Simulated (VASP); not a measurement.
# AlCo (R3m) in VASP: single point with PBEsol

Aim: the single point of AlCo with PBEsol.

Everything below comes from runs of VASP 6.6.1. Logs are shortened: lines on timing, memory, paths and dates and some standing lists are left out, and cuts for length are marked.

## 1. The cell of the first run

It takes space group R3m (No. 160, trigonal). The conventional cell has a = 7.983 Å, b = 7.983 Å, c = 4.889 Å, α = 90.00°, β = 90.00°, γ = 120.00°. Within 3.1 Å of Al (site symmetry 3m) lie 8 Co at 2.38 to 2.50 Å and 6 Al at 2.79 to 2.86 Å. Al (site symmetry m) has 8 Co at 2.44 Å and 6 Al at 2.79 to 2.86 Å within 3.2 Å. Within 3.1 Å of Co (site symmetry 3m) lie 8 Al at 2.38 to 2.50 Å and 6 Co at 2.82 Å. Co (site symmetry m) has 8 Al at 2.43 to 2.47 Å and 6 Co at 2.82 Å within 3.2 Å.

## 2. Single point, PBEsol (atom 1 (Al) moved -0.060 Å towards its neighbour atom 5 (Co) at 2.444 Å)

INCAR

```
SYSTEM = AlCo
PREC = Accurate ; ENCUT = 520
EDIFF = 1E-7 ; ISMEAR = 0
SIGMA = 0.15 ; LREAL = .False.
LASPH = .True. ; NELM = 60
ALGO = Fast ; ISIF = 2
LWAVE = .False. ; LCHARG = .False.
GGA = PS ; NBANDS = 34
```

KPOINTS

```
Automatic mesh
0
Gamma
  16 16 16
  0 0 0
```

POSCAR

```
AlCo
1.0
   -2.8225855357      2.8225855357      2.8225855357
    2.8225855357     -2.8225855357      2.8225855357
    2.8225855357      2.8225855357     -2.8225855357
Al Co
4 4
Direct
    0.0122727959      0.5000000000      0.5000000000
    0.5000000000      0.0000000000      0.5000000000
    0.5000000000      0.5000000000      0.0000000000
    0.0000000000      0.0000000000      0.0000000000
    0.5000000000      0.5000000000      0.5000000000
    0.0000000000      0.0000000000      0.5000000000
    0.0000000000      0.5000000000      0.0000000000
    0.5000000000      0.0000000000      0.0000000000
```

Potentials or basis: VASP PAW PBE potentials, release 64 (Al, Co).

On the command line:

```sh
> cat potpaw_PBE.64/Al/POTCAR potpaw_PBE.64/Co/POTCAR > POTCAR
> mpirun -np 1 vasp_std > vasp.out
```

OUTCAR:

```text
SYSTEM = AlCo
   PREC = Accurate
   ENCUT = 520
   EDIFF = 1E-7
   ISMEAR = 0
   LREAL = .False.
   LASPH = .True.
   NELM = 60
   ISIF = 2
   GGA = PS

 ion  position               nearest neighbor table
   1  0.012  0.500  0.500-   5 2.38   8 2.43   7 2.43   6 2.43   7 2.47   6 2.47   8 2.47   5 2.50
                             2 2.79   3 2.79   4 2.79   3 2.86   2 2.86   4 2.86
   2  0.500  0.000  0.500-   5 2.44   6 2.44   7 2.44   8 2.44   8 2.44   5 2.44   6 2.44   7 2.44
                             1 2.79   3 2.82   4 2.82   4 2.82   3 2.82   1 2.86
   3  0.500  0.500  0.000-   5 2.44   6 2.44   7 2.44   8 2.44   5 2.44   8 2.44   7 2.44   6 2.44
                             1 2.79   2 2.82   4 2.82   4 2.82   2 2.82   1 2.86
   4  0.000  0.000  0.000-   5 2.44   6 2.44   7 2.44   8 2.44   6 2.44   7 2.44   8 2.44   5 2.44
                             1 2.79   2 2.82   2 2.82   3 2.82   3 2.82   1 2.86
   5  0.500  0.500  0.500-   1 2.38   2 2.44   3 2.44   4 2.44   3 2.44   2 2.44   4 2.44   1 2.50
                             6 2.82   7 2.82   8 2.82   7 2.82   6 2.82   8 2.82
   6  0.000  0.000  0.500-   1 2.43   2 2.44   3 2.44   4 2.44   4 2.44   2 2.44   3 2.44   1 2.47
                             7 2.82   7 2.82   8 2.82   8 2.82   5 2.82   5 2.82
   7  0.000  0.500  0.000-   1 2.43   2 2.44   3 2.44   4 2.44   4 2.44   3 2.44   2 2.44   1 2.47
                             6 2.82   6 2.82   8 2.82   5 2.82   8 2.82   5 2.82
   8  0.500  0.000  0.000-   1 2.43   3 2.44   4 2.44   2 2.44   3 2.44   2 2.44   4 2.44   1 2.47
                             6 2.82   7 2.82   5 2.82   5 2.82   6 2.82   7 2.82

  LATTYP: Found a body centered cubic cell.
 ALAT       =     5.6451710714

  Lattice vectors:

 A1 = (  -2.8225855357,   2.8225855357,   2.8225855357)
 A2 = (   2.8225855357,  -2.8225855357,   2.8225855357)
 A3 = (   2.8225855357,   2.8225855357,  -2.8225855357)

Analysis of symmetry for initial positions (statically):
=====================================================================
 Subroutine PRICEL returns:
 Original cell was already a primitive cell.

 Routine SETGRP: Setting up the symmetry group for a
 body centered cubic supercell.

 Subroutine GETGRP returns: Found  6 space group operations
 (whereof  2 operations were pure point group operations)
 out of a pool of 48 trial point group operations.

The static configuration has the point symmetry C_1h.
 The point group associated with its full space group is C_3v.

Analysis of symmetry for dynamics (positions and initial velocities):
=====================================================================
[... 132 lines left out ...]
   TEBEG  =    0.0;   TEEND  =   0.0 temperature during run
   PSTRESS=    0.0 pullay stress
   NELECT =      48.0000    total number of electrons
   NUPDOWN=      -1.0000    fix difference up-down
   EMIN   =  10.00;   EMAX   =-10.00  energy-range for DOS
   EFERMI =   0.00;   METHOD = LEGACY
   ISMEAR =     0;   SIGMA  =   0.15  broadening in eV -4-tet -1-fermi 0-gaus
   EFERMI_NEDOS =   21; number of points for ismear=-14 and -15
   IALGO  =     68    algorithm
   IMIX   =      4    mixing-type and parameters
     AMIX     =   0.40;   BMIX     =  1.00
     AMIX_MAG =   1.60;   BMIX_MAG =  1.00
  volume/ion in A,a.u.               =      11.24        75.88
  Fermi-wavevector in a.u.,A,eV,Ry     =   1.327868  2.509306 23.990236  1.763233
  Thomas-Fermi vector in A             =   2.457148
   LORBIT       =      0    0 simple, 1 ext, 2 COOP (PROOUT), +10 PAW based schemes
   GGA     = PS    functional components
   LHFCALC =     F    Hartree Fock is set to
   AEXX    =    0.0000 exact exchange contribution
   IVDW    =     0    specifies the selected vdW correction
   LEPSILON=     F    determine dielectric tensor
   LRPA    =     F    only Hartree local field effects (RPA)
 non-spin polarized calculation
 RMM-DIIS sequential band-by-band and
 Gauss-broadening in eV      SIGMA  =   0.15
  energy-cutoff  :      520.00
  volume of cell :       89.95
 maximum number of plane-waves:      2491
   NGX = 19   NGY = 19   NGZ = 19

 number of electron      47.9999958 magnetization

 Free energy of the ion-electron system (eV)
  ---------------------------------------------------
  ext. energy  EPLUGINS =         0.00000000
  ---------------------------------------------------
  free energy    TOTEN  =       -52.32424065 eV

  energy without entropy =      -52.28818837  energy(sigma->0) =      -52.30621451

 E-fermi :  10.8213     XC(G=0): -12.5266

 val. band max:       10.8210568760   @ k =   0.1250  -0.4375   0.4375
 cond. band min:      10.8222369079   @ k =  -0.4375   0.4375   0.1250
 fundamental gap:      0.0011800318
 Fermi energy:        10.8212940651

 k-point     1 :       0.0000    0.0000    0.0000
  band No.  band energies     occupation
      1      -0.4275      2.00000
      2       5.4690      2.00000
      3       5.4690      2.00000
      4       5.4722      2.00000
      5       7.6271      2.00000
      6       7.6321      2.00000
[... 877 lines left out ...]
     33      15.1346      0.00000
     34      15.5961      0.00000

 [... further k-points ...]

------------------------ aborting loop because EDIFF is reached ----------------------------------------

  FORCE on cell =-STRESS in cart. coord.  units (eV):
  Direction    XX          YY          ZZ          XY          YZ          ZX
  --------------------------------------------------------------------------------------
  -------------------------------------------------------------------------------------
  Total        0.1160393      0.1160393      0.1160393     -0.0262957      0.0262957     -0.0262957
  in kB        2.0668762      2.0668762      2.0668762     -0.4683749      0.4683749     -0.4683749
  external PRESSURE =       2.0668762 kB  Pullay stress =       0.0000000 kB

 VOLUME and BASIS-vectors are now :
 -----------------------------------------------------------------------------
  energy-cutoff  :      520.00
  volume of cell :       89.95
      direct lattice vectors                 reciprocal lattice vectors
    -2.822585536  2.822585536  2.822585536     0.000000000  0.177142550  0.177142550
     2.822585536 -2.822585536  2.822585536     0.177142550  0.000000000  0.177142550
     2.822585536  2.822585536 -2.822585536     0.177142550  0.177142550  0.000000000

 POSITION                                       TOTAL-FORCE (eV/Angst)
 -----------------------------------------------------------------------------------
      2.78794      0.03464      0.03464         0.366221     -0.366221     -0.366221
      0.00000      2.82259      0.00000        -0.002462      0.002462      0.084892
      0.00000      0.00000      2.82259        -0.002462      0.084892      0.002462
      0.00000      0.00000      0.00000        -0.084892      0.002462      0.002462
      1.41129      1.41129      1.41129        -0.203816      0.203816      0.203816
      1.41129      1.41129     -1.41129        -0.068388      0.068388     -0.064188
      1.41129     -1.41129      1.41129        -0.068388     -0.064188      0.068388
     -1.41129      1.41129      1.41129         0.064188      0.068388      0.068388
 -----------------------------------------------------------------------------------
    total drift:                                0.000002     -0.000002     -0.000003

  FREE ENERGIE OF THE ION-ELECTRON SYSTEM (eV)
  ---------------------------------------------------
  free  energy   TOTEN  =       -52.3242406474 eV

  energy  without entropy=      -52.2881883677  energy(sigma->0) =      -52.30621451
```

It took 54 min on 1 thread of Oxide Virtual Turin-like, shared host; peak memory 0.94 GiB.

What came out:

```yaml
Free_energy: -52.3242 eV
Pressure: 0.2 GPa
Largest_force: 0.634 eV/Å
Band_gap_on_the_k_mesh: zero (bands 24 and 25 overlap by 0.51 eV)
```

Forces in eV/Å, atoms in the order of the input:
```
Al   0.366 -0.366 -0.366
Al  -0.002  0.002  0.085
Al  -0.002  0.085  0.002
Al  -0.085  0.002  0.002
Co  -0.204  0.204  0.204
Co  -0.068  0.068 -0.064
Co  -0.068 -0.064  0.068
Co   0.064  0.068  0.068
```

Caveat: the cell differs from its parent crystal (atom 1 (Al) moved -0.060 Å towards its neighbour atom 5 (Co) at 2.444 Å); the PAW data sets were made with another functional, which shifts forces and pressure a little; the run has no spin polarisation. Spin polarisation is off, so any magnetic state and its effect on volume and gap are missing.
